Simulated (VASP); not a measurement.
Set up this calculation in VASP 6.6.1, as the native input.

```yaml
Task: relaxation of the atoms
Functional: r2SCAN
Potentials_or_basis: VASP PAW PBE potentials, release 64 (B, As)
Cutoff: 500 eV
k_mesh: 9 × 9 × 9
Occupations: gaussian, width 0.02 eV
Spin: no spin polarisation
Dipole_correction: no
Further_INCAR_settings: ALGO = Normal; EDIFF = 1e-07; IBRION = 2; EDIFFG = -0.002; NSW = 60
```

BAs:

```
CELL_PARAMETERS angstrom
-0.01914 2.39604 2.39604
2.39604 -0.01914 2.39604
2.39604 2.39604 -0.01914
ATOMIC_POSITIONS crystal
B 0.99969 0.99969 0.99969
As 0.25031 0.25031 0.25031
```

This cell differs from its parent crystal: strained cell.

These files were run (other wordings do the same):

POSCAR

```
BAs
1.0
   -0.0191366979      2.3960365839      2.3960365839
    2.3960365839     -0.0191366979      2.3960365839
    2.3960365839      2.3960365839     -0.0191366979
B As
1 1
Direct
   -0.0003082570     -0.0003082570     -0.0003082570
    0.2503082570      0.2503082570      0.2503082570
```

INCAR.step1

```
PREC     = Accurate       # precision mode
ENCUT    = 500            # plane-wave cutoff, eV
ISMEAR   = 0              # smearing method
SIGMA    = 0.02           # smearing width, eV
LREAL    = F              # projectors in reciprocal space
LASPH    = T              # aspherical terms in the spheres
NELM     = 120            # most SCF steps
GGA      = PE             # functional
ALGO     = Normal         # electronic algorithm
EDIFF    = 1E-5           # SCF threshold, eV
LWAVE    = T              # write WAVECAR
LCHARG   = F              # write CHGCAR
GGA_COMPAT= F            
IBRION   = 2              # ionic algorithm
EDIFFG   = -0.01          # ionic threshold
NELMIN   = 4            
NSW      = 100            # ionic steps
```

INCAR.step2

```
PREC     = Accurate       # precision mode
ENCUT    = 500            # plane-wave cutoff, eV
EDIFF    = 1E-7           # SCF threshold, eV
ISMEAR   = 0              # smearing method
SIGMA    = 0.02           # smearing width, eV
LREAL    = F              # projectors in reciprocal space
LASPH    = T              # aspherical terms in the spheres
NELM     = 120            # most SCF steps
ALGO     = Normal         # electronic algorithm
ISIF     = 2              # what is computed and relaxed
LWAVE    = F              # write WAVECAR
LCHARG   = F              # write CHGCAR
METAGGA  = R2SCAN         # meta-GGA
LMIXTAU  = T            
IBRION   = 2              # ionic algorithm
NSW      = 60             # ionic steps
EDIFFG   = -0.002         # ionic threshold
ISTART   = 1            
GGA_COMPAT= F            
NELMIN   = 4
```

KPOINTS

```
regular mesh
0
Gamma
  9 9 9
```

Potentials or basis: VASP PAW PBE potentials, release 64 (B, As).

Command:

```sh
$ cat potpaw_PBE.64/B/POTCAR potpaw_PBE.64/As/POTCAR > POTCAR
$ cp INCAR.step1 INCAR
$ mpirun -np 1 vasp_std > vasp.out
$ cp INCAR.step2 INCAR
$ mpirun -np 1 vasp_std > vasp.out
```

It gave:

* Energy gained by relaxing: 0.0 meV/atom
* Ionic steps: 2
* Pressure after relaxing: -2.1 GPa
* Band gap on the k mesh: 1.38 eV (least direct gap 3.30 eV)

Caveat: the cell differs from its parent crystal (strained cell); the PAW data sets were made with another functional, which shifts forces and pressure a little.

It took 3.2 min on 1 thread of AMD EPYC 9755 128-Core Processor, with other jobs on the host, peak memory 0.14 GiB.
